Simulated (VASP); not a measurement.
# O (Fmmm) in VASP: a series of runs, part 3 of 3

VASP 6.6.1. The steps go on from the part before.

### 6 Single point, LDA (9.15 Å³/atom)

Input file INCAR:

```
SYSTEM = O
PREC = Accurate ; ENCUT = 520
EDIFF = 1E-6 ; ISMEAR = 0
SIGMA = 0.15 ; LREAL = .FALSE.
LASPH = .TRUE. ; NELM = 80
ALGO = Normal ; ISIF = 2
LWAVE = .FALSE. ; LCHARG = .FALSE.
GGA = CA ; NBANDS = 13
```

Input file KPOINTS:

```
regular mesh
0
G
  22 22 22
  0 0 0
```

Input file POSCAR:

```
O
1.0
    0.0000000000      1.5937935347      3.6271002789
    1.5835044370      0.0000000000      3.6271002789
    1.5835044370      1.5937935347      0.0000000000
O
2
Direct
    0.0808467867      0.0808467867      0.9191532133
    0.9191532133      0.9191532133      0.0808467867
```

Potentials or basis: VASP PAW LDA potentials, release 64 (O).

Run with:

```console
> cat potpaw_LDA.64/O/POTCAR > POTCAR
> mpirun -np 1 vasp_std > vasp.out
```

OUTCAR:

```text
SYSTEM = O
   PREC = Accurate
   ENCUT = 520
   EDIFF = 1E-6
   ISMEAR = 0
   LREAL = .FALSE.
   LASPH = .TRUE.
   NELM = 80
   ISIF = 2
   GGA = CA

 ion  position               nearest neighbor table
   1  0.081  0.081  0.919-   2 1.17
   2  0.919  0.919  0.081-   1 1.17

  LATTYP: Found a face centered orthorhombic cell.
 ALAT       =     3.1670088740
 B/A-ratio  =     1.0064976753
 C/A-ratio  =     2.2905526465

  Lattice vectors:

 A1 = (   0.0000000000,   1.5937935347,   3.6271002789)
 A2 = (   1.5835044370,   0.0000000000,   3.6271002789)
 A3 = (   1.5835044370,   1.5937935347,   0.0000000000)

Analysis of symmetry for initial positions (statically):
=====================================================================
 Subroutine PRICEL returns:
 Original cell was already a primitive cell.

 Routine SETGRP: Setting up the symmetry group for a
 face centered orthorhombic supercell.

 Subroutine GETGRP returns: Found  8 space group operations
 (whereof  8 operations were pure point group operations)
 out of a pool of  8 trial point group operations.

The static configuration has the point symmetry D_2h.

Analysis of symmetry for dynamics (positions and initial velocities):
=====================================================================
 Subroutine PRICEL returns:
 Original cell was already a primitive cell.

 Routine SETGRP: Setting up the symmetry group for a
 face centered orthorhombic supercell.

 Subroutine GETGRP returns: Found  8 space group operations
 (whereof  8 operations were pure point group operations)
 out of a pool of  8 trial point group operations.

The dynamic configuration has the point symmetry D_2h.

 Subroutine INISYM returns: Found  8 space group operations
 (whereof  8 operations are pure point group operations),
 and found     1 'primitive' translations

----------------------------------------------------------------------------------------

                                     Primitive cell

  volume of cell :      18.3080

  direct lattice vectors                    reciprocal lattice vectors
     0.000000000  1.593793535  3.627100279    -0.315755351  0.313716921  0.137851165
     1.583504437  0.000000000  3.627100279     0.315755351 -0.313716921  0.137851165
     1.583504437  1.593793535  0.000000000     0.315755351  0.313716921 -0.137851165

  length of vectors
     3.961822089  3.957694118  2.246700722     0.465964261  0.465964261  0.465964261

  position of ions in fractional coordinates (direct lattice)
     0.080846787  0.080846787  0.919153213
     0.919153213  0.919153213  0.080846787

  ion indices of the primitive-cell ions
   primitive index   ion index
                 1           1
                 2           2

----------------------------------------------------------------------------------------

 KPOINTS: regular mesh

Automatic generation of k-mesh.
 Grid dimensions read from file:
 generate k-points for:   22   22   22

 Generating k-lattice:

  Cartesian coordinates                     Fractional coordinates (reciprocal lattice)
    -0.014352516  0.014259860  0.006265962     0.045454545  0.000000000  0.000000000
     0.014352516 -0.014259860  0.006265962     0.000000000  0.045454545  0.000000000
     0.014352516  0.014259860 -0.006265962     0.000000000  0.000000000  0.045454545

  Length of vectors
     0.021180194  0.021180194  0.021180194
[... 38 lines left out ...]
   total plane-waves  NPLWV =  16200
   dimension x,y,z NGX =    30 NGY =   30 NGZ =   18
   dimension x,y,z NGXF=    60 NGYF=   60 NGZF=   36
   ions per type =               2
   NGX,Y,Z   is equivalent  to a cutoff of  12.59, 12.60, 13.32 a.u.
   NGXF,Y,Z  is equivalent  to a cutoff of  25.18, 25.20, 26.64 a.u.
 SYSTEM =  O
   PREC   = accura    normal or accurate (medium, high low for compatibility)
   ISTART =      0    job   : 0-new  1-cont  2-samecut
   ICHARG =      2    charge: 1-file 2-atom 10-const
   ISPIN  =      1    spin polarized calculation?
   LNONCOLLINEAR =      F non collinear calculations
   LSORBIT =      F    spin-orbit coupling
   LASPH  =      T    aspherical Exc in radial PAW
   ENCUT  =  520.0 eV  38.22 Ry    6.18 a.u.   7.37  7.36  4.18*2*pi/ulx,y,z
   NELM   =     80;   NELMIN=  2; NELMDL= -5     # of ELM steps
   EDIFF  = 0.1E-05   stopping-criterion for ELM
   LREAL  =      F    real-space projection
   EDIFFG = 0.1E-04   stopping-criterion for IOM
   NSW    =      0    number of steps for IOM
   IBRION =     -1    ionic relax: 0-MD 1-quasi-New 2-CG
   NFREE  =      0    steps in history (QN), initial steepest desc. (CG)
   ISIF   =      2    stress and relaxation
   ISYM   =      2    0-nonsym 1-usesym 2-fastsym
   POTIM  = 0.5000    time-step for ionic-motion
   TEBEG  =    0.0;   TEEND  =   0.0 temperature during run
   PSTRESS=    0.0 pullay stress
   NELECT =      12.0000    total number of electrons
   NUPDOWN=      -1.0000    fix difference up-down
   EMIN   =  10.00;   EMAX   =-10.00  energy-range for DOS
   EFERMI =   0.00;   METHOD = LEGACY
   ISMEAR =     0;   SIGMA  =   0.15  broadening in eV -4-tet -1-fermi 0-gaus
   EFERMI_NEDOS =   21; number of points for ismear=-14 and -15
   IALGO  =     38    algorithm
   IMIX   =      4    mixing-type and parameters
     AMIX     =   0.40;   BMIX     =  1.00
     AMIX_MAG =   1.60;   BMIX_MAG =  1.00
  volume/ion in A,a.u.               =       9.15        61.77
  Fermi-wavevector in a.u.,A,eV,Ry     =   1.422072  2.687327 27.514912  2.022289
  Thomas-Fermi vector in A             =   2.542815
   LORBIT       =      0    0 simple, 1 ext, 2 COOP (PROOUT), +10 PAW based schemes
   GGA     = CA    functional components
   LHFCALC =     F    Hartree Fock is set to
   AEXX    =    0.0000 exact exchange contribution
   IVDW    =     0    specifies the selected vdW correction
   LEPSILON=     F    determine dielectric tensor
   LRPA    =     F    only Hartree local field effects (RPA)
 non-spin polarized calculation
 Gauss-broadening in eV      SIGMA  =   0.15
  energy-cutoff  :      520.00
  volume of cell :       18.31
 maximum number of plane-waves:       510
 NGX is ok and might be reduce to    30

 number of electron      12.0000002 magnetization

 Free energy of the ion-electron system (eV)
  ---------------------------------------------------
  ext. energy  EPLUGINS =         0.00000000
  ---------------------------------------------------
  free energy    TOTEN  =       -10.95180229 eV

  energy without entropy =      -10.94255333  energy(sigma->0) =      -10.94717781

 E-fermi :   2.0735     XC(G=0): -11.2238

 val. band max:        2.0713332498   @ k =   0.3182  -0.4545   0.0909
 cond. band min:       2.0746150366   @ k =  -0.2727   0.4091   0.2727
 fundamental gap:      0.0032817868
 Fermi energy:         2.0735447411

 k-point     1 :       0.0000    0.0000    0.0000
  band No.  band energies     occupation
      1     -27.0262      2.00000
      2     -12.6393      2.00000
      3      -7.7995      2.00000
      4      -3.2976      2.00000
      5      -3.2766      2.00000
      6       3.8267      0.00000
      7       3.8452      0.00000
      8      13.2260      0.00000
      9      13.7869      0.00000
     10      14.7719      0.00000
     11      22.2514      0.00000
     12      22.5986      0.00000
     13      28.8404      0.00000
[... 354 lines left out ...]
  band No.  band energies     occupation
      1     -25.8819      2.00000
      2     -11.4949      2.00000
      3      -8.7919      2.00000
      4      -5.5331      2.00000
      5      -2.7516      2.00000
      6      -0.5465      2.00000
      7       4.3593      0.00000
      8      12.3472      0.00000
      9      17.6312      0.00000
     10      18.5297      0.00000
     11      21.1525      0.00000
     12      21.4159      0.00000
     13      30.0744      0.00000

 [... further k-points ...]

------------------------ aborting loop because EDIFF is reached ----------------------------------------

  FORCE on cell =-STRESS in cart. coord.  units (eV):
  Direction    XX          YY          ZZ          XY          YZ          ZX
  --------------------------------------------------------------------------------------
  -------------------------------------------------------------------------------------
  Total        0.4944519      0.4905901      4.7336931      0.0000000      0.0000000      0.0000000
  in kB       43.2706774     42.9327275    414.2569213      0.0000000      0.0000000      0.0000000
  external PRESSURE =     166.8201088 kB  Pullay stress =       0.0000000 kB

 VOLUME and BASIS-vectors are now :
 -----------------------------------------------------------------------------
  energy-cutoff  :      520.00
  volume of cell :       18.31
      direct lattice vectors                 reciprocal lattice vectors
     0.000000000  1.593793535  3.627100279    -0.315755351  0.313716921  0.137851165
     1.583504437  0.000000000  3.627100279     0.315755351 -0.313716921  0.137851165
     1.583504437  1.593793535  0.000000000     0.315755351  0.313716921 -0.137851165

 POSITION                                       TOTAL-FORCE (eV/Angst)
 -----------------------------------------------------------------------------------
      1.58350      1.59379      0.58648         0.000000      0.000000      4.016930
      1.58350      1.59379      6.66772         0.000000      0.000000     -4.016930
 -----------------------------------------------------------------------------------
    total drift:                                0.000000     -0.000000      0.000000

  FREE ENERGIE OF THE ION-ELECTRON SYSTEM (eV)
  ---------------------------------------------------
  free  energy   TOTEN  =       -10.9518022933 eV

  energy  without entropy=      -10.9425533315  energy(sigma->0) =      -10.94717781
```

Wall time 6.5 min (1 thread of Intel Xeon 6975P-C (Granite Rapids), shared host); peak memory 0.36 GiB.

What came out:

* Free energy: -10.9518 eV
* Pressure: 16.7 GPa
* Largest force: 4.017 eV/Å
* Band gap on the k mesh: zero (bands 6 and 7 overlap by 3.37 eV)

Forces on the atoms (eV/Å):
```
O    0.000  0.000  4.017
O    0.000  0.000 -4.017
```

Caveat: the standard files for N, O and F lose accuracy on very short bonds; spin is off for a triplet molecule; the stress differs along the axes, from 4 to 41 GPa; forces of over 1 eV/Å act on the atoms, so gaps and moduli don't describe the material at rest.

### 7 Summary

```tsv
cell	gap on the mesh (eV)	pressure (GPa)	largest force (eV/Å)
a = 3.883, b = 3.879, c = 2.277 Å, angles 73.0, 72.8, 34.1°, 2 atoms	none	26.7	7.80
a = 4.044, b = 4.040, c = 2.217 Å, angles 74.2, 74.0, 31.8°, 2 atoms	none	8.7	0.92
a = 3.808, b = 3.803, c = 2.308 Å, angles 72.5, 72.2, 35.3°, 2 atoms	none	39.0	12.35
a = 4.129, b = 4.126, c = 2.187 Å, angles 74.7, 74.5, 30.7°, 2 atoms	none	2.8	1.58
a = 3.962, b = 3.958, c = 2.247 Å, angles 73.6, 73.4, 33.0°, 2 atoms	none	16.7	4.02
```

Alike in all rows: task single point; level LDA; potentials or basis VASP PAW LDA potentials, release 64 (O); no spin polarisation; k mesh 22 × 22 × 22; cutoff (eV) 520; smearing gaussian 0.15 eV.

Caveats: the standard files for N, O and F lose accuracy on very short bonds; spin is off for a triplet molecule; forces of over 1 eV/Å act on the atoms, so gaps and moduli don't describe the material at rest (at least some runs); the stress differs along the axes, from 0 to 79 GPa (at least some runs); the cell stands under pressure (at least some runs); the stress differs along the axes, from -3 to 122 GPa (at least some runs); the stress differs along the axes, from -18 to 13 GPa (at least some runs).

Absolute energies hang on the potentials; compare differences alone.
